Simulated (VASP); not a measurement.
# MgS (P6_3mc) in VASP: further runs

MgS is run at these levels: PBE; tasks: single point, relaxation of cell and atoms.

All numbers are computed with VASP 6.6.1; they aren't measurements. Logs are shortened: lines on timing, memory, paths and dates and some standing lists are left out, and cuts for length are marked.

### 1 The cell of the first run

The structure is hexagonal, space group P6_3mc (No. 186). Conventional cell: a = 4.053 Å, b = 4.053 Å, c = 6.494 Å, α = 90.00°, β = 90.00°, γ = 120.00°. Within 3.3 Å of Mg (site symmetry 3m) lie 4 S at 2.46 to 2.47 Å. Within 3.3 Å of S (site symmetry 3m) lie 4 Mg at 2.46 to 2.47 Å.

### 2 Single point, PBE

INCAR

```
SYSTEM = MgS
  ALGO = Normal
  EDIFF = 1E-6
  ENCUT = 520
  GGA = PE
  ISIF = 2
  ISMEAR = 0
  LASPH = .True.
  LCHARG = .False.
  LREAL = .False.
  LWAVE = .False.
  NBANDS = 16
  NELM = 80
  PREC = Accurate
  SIGMA = 0.02
```

KPOINTS

```
k-points
0
Gamma
  6 6 4
  0 0 0
```

POSCAR

```
MgS
1.0
    4.0529732019      0.0000000000      0.0000000000
   -2.0264866010      3.5099777537      0.0000000000
    0.0000000000      0.0000000000      6.4943135953
Mg S
2 2
Direct
    0.3333333333      0.6666666667     -0.0029126267
    0.6666666667      0.3333333333      0.4970873733
    0.3333333333      0.6666666667      0.3779126267
    0.6666666667      0.3333333333      0.8779126267
```

Potentials or basis: VASP PAW PBE potentials, release 64 (Mg, S).

Launch:

```console
> cat potpaw_PBE.64/Mg/POTCAR potpaw_PBE.64/S/POTCAR > POTCAR
> mpirun -np 1 vasp_std > vasp.out
```

OUTCAR:

```text
SYSTEM = MgS
   EDIFF = 1E-6
   ENCUT = 520
   GGA = PE
   ISIF = 2
   ISMEAR = 0
   LASPH = .True.
   LREAL = .False.
   NELM = 80
   PREC = Accurate

 ion  position               nearest neighbor table
   1  0.333  0.667  0.997-   4 2.46   4 2.46   4 2.46   3 2.47
   2  0.667  0.333  0.497-   3 2.46   3 2.46   3 2.46   4 2.47
   3  0.333  0.667  0.378-   2 2.46   2 2.46   2 2.46   1 2.47
   4  0.667  0.333  0.878-   1 2.46   1 2.46   1 2.46   2 2.47

  LATTYP: Found a hexagonal cell.
 ALAT       =     4.0529732019
 C/A-ratio  =     1.6023578918

  Lattice vectors:

 A1 = (   4.0529732019,   0.0000000000,   0.0000000000)
 A2 = (  -2.0264866010,   3.5099777537,   0.0000000000)
 A3 = (   0.0000000000,   0.0000000000,   6.4943135953)

Analysis of symmetry for initial positions (statically):
=====================================================================
 Subroutine PRICEL returns:
 Original cell was already a primitive cell.

 Routine SETGRP: Setting up the symmetry group for a
 hexagonal supercell.

 Subroutine GETGRP returns: Found 12 space group operations
 (whereof  6 operations were pure point group operations)
 out of a pool of 24 trial point group operations.

The static configuration has the point symmetry C_3v.
 The point group associated with its full space group is C_6v.

Analysis of symmetry for dynamics (positions and initial velocities):
=====================================================================
 Subroutine PRICEL returns:
 Original cell was already a primitive cell.

 Routine SETGRP: Setting up the symmetry group for a
 hexagonal supercell.

 Subroutine GETGRP returns: Found 12 space group operations
 (whereof  6 operations were pure point group operations)
 out of a pool of 24 trial point group operations.

The dynamic configuration has the point symmetry C_3v.
 The point group associated with its full space group is C_6v.

 Subroutine INISYM returns: Found 12 space group operations
 (whereof  6 operations are pure point group operations),
 and found     1 'primitive' translations

----------------------------------------------------------------------------------------

                                     Primitive cell

  volume of cell :      92.3871

  direct lattice vectors                    reciprocal lattice vectors
     4.052973202  0.000000000  0.000000000     0.246732448  0.142451045  0.000000000
    -2.026486601  3.509977754  0.000000000     0.000000000  0.284902091  0.000000000
     0.000000000  0.000000000  6.494313595     0.000000000  0.000000000  0.153980861

  length of vectors
     4.052973202  4.052973202  6.494313595     0.284902091  0.284902091  0.153980861

  position of ions in fractional coordinates (direct lattice)
     0.333333333  0.666666667  0.997087373
     0.666666667  0.333333333  0.497087373
     0.333333333  0.666666667  0.377912627
     0.666666667  0.333333333  0.877912627

  ion indices of the primitive-cell ions
   primitive index   ion index
                 1           1
                 2           2
                 3           3
                 4           4

----------------------------------------------------------------------------------------

 KPOINTS: k-points

Automatic generation of k-mesh.
 Grid dimensions read from file:
 generate k-points for:    6    6    4

 Generating k-lattice:

  Cartesian coordinates                     Fractional coordinates (reciprocal lattice)
     0.041122075  0.023741841  0.000000000     0.166666667  0.000000000  0.000000000
     0.000000000  0.047483682  0.000000000     0.000000000  0.166666667  0.000000000
     0.000000000  0.000000000  0.038495215     0.000000000  0.000000000  0.250000000

  Length of vectors
     0.047483682  0.047483682  0.038495215

  Shift w.r.t. Gamma in fractional coordinates (k-lattice)
     0.000000000  0.000000000  0.000000000

 Subroutine IBZKPT returns following result:
 ===========================================

 Found     21 irreducible k-points:

 Following reciprocal coordinates:
            Coordinates               Weight
  0.000000  0.000000  0.000000      1.000000
  0.166667  0.000000  0.000000      6.000000
  0.333333  0.000000  0.000000      6.000000
  0.500000  0.000000  0.000000      3.000000
  0.166667  0.166667  0.000000      6.000000
  0.333333  0.166667  0.000000     12.000000
[... 13 lines left out ...]
  0.333333  0.166667  0.500000     12.000000
  0.333333  0.333333  0.500000      2.000000
   k-points           NKPTS =     21   k-points in BZ     NKDIM =     21   number of bands    NBANDS=     16
   number of dos      NEDOS =    301   number of ions     NIONS =      4
   total plane-waves  NPLWV =  43200
   dimension x,y,z NGX =    30 NGY =   30 NGZ =   48
   dimension x,y,z NGXF=    60 NGYF=   60 NGZF=   96
   ions per type =               2   2
   NGX,Y,Z   is equivalent  to a cutoff of  12.31, 12.31, 12.29 a.u.
   NGXF,Y,Z  is equivalent  to a cutoff of  24.61, 24.61, 24.57 a.u.
 SYSTEM =  MgS
   PREC   = accura    normal or accurate (medium, high low for compatibility)
   ISTART =      0    job   : 0-new  1-cont  2-samecut
   ICHARG =      2    charge: 1-file 2-atom 10-const
   ISPIN  =      1    spin polarized calculation?
   LNONCOLLINEAR =      F non collinear calculations
   LSORBIT =      F    spin-orbit coupling
   LASPH  =      T    aspherical Exc in radial PAW
   ENCUT  =  520.0 eV  38.22 Ry    6.18 a.u.   7.54  7.54 12.08*2*pi/ulx,y,z
   NELM   =     80;   NELMIN=  2; NELMDL= -5     # of ELM steps
   EDIFF  = 0.1E-05   stopping-criterion for ELM
   LREAL  =      F    real-space projection
   EDIFFG = 0.1E-04   stopping-criterion for IOM
   NSW    =      0    number of steps for IOM
   IBRION =     -1    ionic relax: 0-MD 1-quasi-New 2-CG
   NFREE  =      0    steps in history (QN), initial steepest desc. (CG)
   ISIF   =      2    stress and relaxation
   ISYM   =      2    0-nonsym 1-usesym 2-fastsym
   POTIM  = 0.5000    time-step for ionic-motion
   TEBEG  =    0.0;   TEEND  =   0.0 temperature during run
   PSTRESS=    0.0 pullay stress
   NELECT =      16.0000    total number of electrons
   NUPDOWN=      -1.0000    fix difference up-down
   EMIN   =  10.00;   EMAX   =-10.00  energy-range for DOS
   EFERMI =   0.00;   METHOD = LEGACY
   ISMEAR =     0;   SIGMA  =   0.02  broadening in eV -4-tet -1-fermi 0-gaus
   EFERMI_NEDOS =   21; number of points for ismear=-14 and -15
   IALGO  =     38    algorithm
   IMIX   =      4    mixing-type and parameters
     AMIX     =   0.40;   BMIX     =  1.00
     AMIX_MAG =   1.60;   BMIX_MAG =  1.00
  volume/ion in A,a.u.               =      23.10       155.86
  Fermi-wavevector in a.u.,A,eV,Ry     =   0.912524  1.724421 11.329576  0.832700
  Thomas-Fermi vector in A             =   2.036930
   LORBIT       =      0    0 simple, 1 ext, 2 COOP (PROOUT), +10 PAW based schemes
   GGA     = PE    functional components
   LHFCALC =     F    Hartree Fock is set to
   AEXX    =    0.0000 exact exchange contribution
   IVDW    =     0    specifies the selected vdW correction
   LEPSILON=     F    determine dielectric tensor
   LRPA    =     F    only Hartree local field effects (RPA)
 non-spin polarized calculation
 Gauss-broadening in eV      SIGMA  =   0.02
  energy-cutoff  :      520.00
  volume of cell :       92.39
 maximum number of plane-waves:      2503
   NGX = 15   NGY = 15   NGZ = 25

 number of electron      16.0000002 magnetization

 Free energy of the ion-electron system (eV)
  ---------------------------------------------------
  ext. energy  EPLUGINS =         0.00000000
  ---------------------------------------------------
  free energy    TOTEN  =       -16.98023681 eV

  energy without entropy =      -16.98023681  energy(sigma->0) =      -16.98023681

 E-fermi :   1.1589     XC(G=0):  -8.3115

 val. band max:        1.0460568460   @ k =   0.0000   0.0000   0.0000
 cond. band min:       4.4202526537   @ k =   0.0000   0.0000   0.0000
 fundamental gap:      3.3741958077
 Fermi energy:         1.1589235528

 k-point     1 :       0.0000    0.0000    0.0000
  band No.  band energies     occupation
      1     -10.2667      2.00000
      2      -9.5742      2.00000
      3      -2.0900      2.00000
      4       0.5330      2.00000
      5       0.5330      2.00000
      6       0.9356      2.00000
[... 8 lines left out ...]
     15       9.5413      0.00000
     16      10.0680      0.00000

 k-point     2 :       0.1667    0.0000    0.0000
  band No.  band energies     occupation
      1     -10.1384      2.00000
      2      -9.5123      2.00000
      3      -1.8820      2.00000
      4      -0.2134      2.00000
      5       0.1601      2.00000
      6       0.3328      2.00000
[... 8 lines left out ...]
     15       9.6414      0.00000
     16       9.7918      0.00000

 k-point     3 :       0.3333    0.0000    0.0000
  band No.  band energies     occupation
      1      -9.8344      2.00000
      2      -9.4083      2.00000
      3      -1.4798      2.00000
      4      -1.2113      2.00000
      5      -0.8662      2.00000
      6       0.0139      2.00000
[... 8 lines left out ...]
     15       9.6230      0.00000
     16      11.1791      0.00000

 k-point     4 :       0.5000    0.0000    0.0000
  band No.  band energies     occupation
      1      -9.6261      2.00000
      2      -9.3966      2.00000
      3      -1.8716      2.00000
      4      -1.3257      2.00000
      5      -0.7720      2.00000
      6      -0.1224      2.00000
[... 8 lines left out ...]
     15      10.0506      0.00000
     16      12.0726      0.00000

 k-point     5 :       0.1667    0.1667    0.0000
  band No.  band energies     occupation
      1      -9.9200      2.00000
      2      -9.4291      2.00000
      3      -1.5120      2.00000
      4      -0.8152      2.00000
      5      -0.8046      2.00000
      6       0.0467      2.00000
[... 8 lines left out ...]
     15       9.9466      0.00000
     16      10.2245      0.00000

 k-point     6 :       0.3333    0.1667    0.0000
  band No.  band energies     occupation
      1      -9.6356      2.00000
      2      -9.3893      2.00000
      3      -1.6045      2.00000
      4      -1.2095      2.00000
      5      -0.7989      2.00000
      6      -0.4835      2.00000
[... 8 lines left out ...]
     15       9.8977      0.00000
     16      11.3043      0.00000
[... 210 lines left out ...]
 k-point    18 :       0.5000    0.0000    0.5000
  band No.  band energies     occupation
      1      -9.5088      2.00000
      2      -9.5088      2.00000
      3      -1.9699      2.00000
      4      -1.9699      2.00000
      5       0.2152      2.00000
      6       0.2152      2.00000
[... 8 lines left out ...]
     15      10.3582      0.00000
     16      10.3582      0.00000

 k-point    19 :       0.1667    0.1667    0.5000
  band No.  band energies     occupation
      1      -9.6853      2.00000
      2      -9.6853      2.00000
      3      -1.3395      2.00000
      4      -1.3395      2.00000
      5       0.0723      2.00000
      6       0.0723      2.00000
[... 8 lines left out ...]
     15       9.9232      0.00000
     16       9.9232      0.00000

 k-point    20 :       0.3333    0.1667    0.5000
  band No.  band energies     occupation
      1      -9.5107      2.00000
      2      -9.5107      2.00000
      3      -1.7748      2.00000
      4      -1.7748      2.00000
      5      -0.3206      2.00000
      6      -0.3206      2.00000
[... 8 lines left out ...]
     15      10.3823      0.00000
     16      10.3823      0.00000

 k-point    21 :       0.3333    0.3333    0.5000
  band No.  band energies     occupation
      1      -9.4507      2.00000
      2      -9.4507      2.00000
      3      -1.6651      2.00000
      4      -1.6651      2.00000
      5      -0.8612      2.00000
      6      -0.8612      2.00000
[... 8 lines left out ...]
     15      10.3573      0.00000
     16      10.3573      0.00000

------------------------ aborting loop because EDIFF is reached ----------------------------------------

  FORCE on cell =-STRESS in cart. coord.  units (eV):
  Direction    XX          YY          ZZ          XY          YZ          ZX
  --------------------------------------------------------------------------------------
  -------------------------------------------------------------------------------------
  Total       -0.0674165     -0.0674165     -0.0939068      0.0000000     -0.0000000      0.0000000
  in kB       -1.1691378     -1.1691378     -1.6285320      0.0000000     -0.0000000      0.0000000
  external PRESSURE =      -1.3222692 kB  Pullay stress =       0.0000000 kB

 VOLUME and BASIS-vectors are now :
 -----------------------------------------------------------------------------
  energy-cutoff  :      520.00
  volume of cell :       92.39
      direct lattice vectors                 reciprocal lattice vectors
     4.052973202  0.000000000  0.000000000     0.246732448  0.142451045  0.000000000
    -2.026486601  3.509977754  0.000000000     0.000000000  0.284902091  0.000000000
     0.000000000  0.000000000  6.494313595     0.000000000  0.000000000  0.153980861

 POSITION                                       TOTAL-FORCE (eV/Angst)
 -----------------------------------------------------------------------------------
     -0.00000      2.33999      6.47540        -0.000000      0.000000      0.002884
      2.02649      1.16999      3.22824         0.000000      0.000000      0.002884
     -0.00000      2.33999      2.45428        -0.000000      0.000000     -0.002884
      2.02649      1.16999      5.70144         0.000000     -0.000000     -0.002884
 -----------------------------------------------------------------------------------
    total drift:                               -0.000000      0.000000     -0.000041

  FREE ENERGIE OF THE ION-ELECTRON SYSTEM (eV)
  ---------------------------------------------------
  free  energy   TOTEN  =       -16.9802368131 eV

  energy  without entropy=      -16.9802368131  energy(sigma->0) =      -16.98023681
```

It took 21 s on 1 thread of Intel Xeon Platinum 8559C (Emerald Rapids), shared host; peak memory 0.19 GiB.

What came out:

- Free energy: -16.9802 eV
- Pressure: -0.1 GPa
- Band gap on the k mesh: 3.37 eV, direct

Forces on the atoms (eV/Å):
```
Mg   0.000  0.000  0.003
Mg   0.000  0.000  0.003
S    0.000  0.000 -0.003
S    0.000  0.000 -0.003
```

Levels at points of the mesh, in eV from the valence-band top:
| k point | band 6 | band 7 | band 8 | band 9 | band 10 | band 11 |
| --- | --- | --- | --- | --- | --- | --- |
| (0.00, 0.00, 0.00) | -0.11 | -0.11 | 0.00 | 3.37 | 4.67 | 7.50 |
| (0.50, 0.00, 0.00) | -1.17 | -0.89 | -0.43 | 4.77 | 5.21 | 5.75 |
| (0.00, 0.00, 0.50) | -0.32 | -0.32 | -0.32 | 4.86 | 4.86 | 7.55 |
| (0.50, 0.00, 0.50) | -0.83 | -0.77 | -0.77 | 4.65 | 4.65 | 6.28 |

A hybrid or GW would open this gap; PBE tends to underestimate it.

### 3 Relaxation of cell and atoms, PBE

This run uses another cell than the first one, of 24.27 Å³/atom, 1.051 times its volume.

INCAR

```
SYSTEM = MgS
PREC     = Accurate       ! precision mode
ENCUT    = 600            ! plane-wave cutoff, eV
EDIFF    = 1E-6           ! SCF threshold, eV
ISMEAR   = 0              ! smearing method
SIGMA    = 0.02           ! smearing width, eV
LREAL    = .False.        ! projectors in reciprocal space
LASPH    = .True.         ! aspherical terms in the spheres
NELM     = 100            ! most SCF steps
ALGO     = Normal         ! electronic algorithm
ISIF     = 3              ! what is computed and relaxed
LWAVE    = .False.        ! write WAVECAR
LCHARG   = .False.        ! write CHGCAR
GGA      = PE             ! functional
IBRION   = 2              ! ionic algorithm
NSW      = 80             ! ionic steps
EDIFFG   = -0.01          ! ionic threshold
```

KPOINTS

```
regular mesh
0
Gamma
  6 6 4
  0 0 0
```

POSCAR

```
MgS
1.0
    4.0877244276      0.0000000000      0.0000000000
   -2.0438622138      3.5400731979      0.0000000000
    0.0000000000      0.0000000000      6.7092743691
Mg S
2 2
Direct
    0.3333333333      0.6666666667      0.0000468389
    0.6666666667      0.3333333333      0.5000468389
    0.3333333333      0.6666666667      0.3749531611
    0.6666666667      0.3333333333      0.8749531611
```

Potentials or basis: VASP PAW PBE potentials, release 64 (Mg, S).

Launch:

```console
> cat potpaw_PBE.64/Mg/POTCAR potpaw_PBE.64/S/POTCAR > POTCAR
> mpirun -np 1 vasp_std > vasp.out
```

Run time: 94 s. Hardware: 1 thread of Intel Xeon Platinum 8559C (Emerald Rapids), shared host; peak memory 0.27 GiB.

The run converged. Its results:

```
Free energy                            : -16.9813 eV
Relaxed volume                         : 23.05 Å³/atom
Relaxed cell                           : a = 4.051 Å, b = 4.051 Å, c = 6.490 Å, α = 90.00°, β = 90.00°, γ = 120.00°
Space group after relaxing (to 0.05 Å) : P6_3mc (No. 186)
Energy gained by relaxing              : 11.5 meV/atom
Ionic steps                            : 8
Pressure after relaxing                : 0.0 GPa
Band gap on the k mesh                 : 3.38 eV, direct
```

The path:
| step | energy change (eV) | largest force (eV/Å) | pressure (GPa) | volume (Å³) |
| --- | --- | --- | --- | --- |
| 1 | 0.0000 | 0.0334 | -2.56 | 97.09 |
| 2 | -0.0422 | 0.0566 | 0.32 | 91.73 |
| 3 | -0.0425 | 0.0539 | 0.05 | 92.16 |
| 4 | -0.0436 | 0.0516 | 0.04 | 92.18 |
| 5 | -0.0456 | 0.0463 | -0.01 | 92.24 |
| 6 | -0.0458 | 0.0449 | -0.03 | 92.27 |
| 7 | -0.0461 | 0.0221 | 0.01 | 92.18 |
| 8 | -0.0462 | 0.0002 | 0.00 | 92.21 |

Final structure:
```
CELL_PARAMETERS angstrom
4.05052 0.00000 0.00000
-2.02526 3.50785 0.00000
0.00000 0.00000 6.48982
ATOMIC_POSITIONS crystal
Mg 0.33333 0.66667 0.99712
Mg 0.66667 0.33333 0.49712
S 0.33333 0.66667 0.37788
S 0.66667 0.33333 0.87788
```

Levels at points of the mesh, in eV from the valence-band top:
```
           k point  band 5  band 6  band 7  band 8  band 9  band 10  band 11  band 12
(0.00, 0.00, 0.00)   -0.51   -0.11   -0.11    0.00    3.38     4.68     7.50     7.50
(0.50, 0.00, 0.00)   -1.82   -1.17   -0.89   -0.43    4.77     5.21     5.76     7.50
(0.00, 0.00, 0.50)   -0.32   -0.32   -0.32   -0.32    4.87     4.87     7.56     7.56
(0.50, 0.00, 0.50)   -0.83   -0.83   -0.78   -0.78    4.65     4.65     6.29     6.29
```
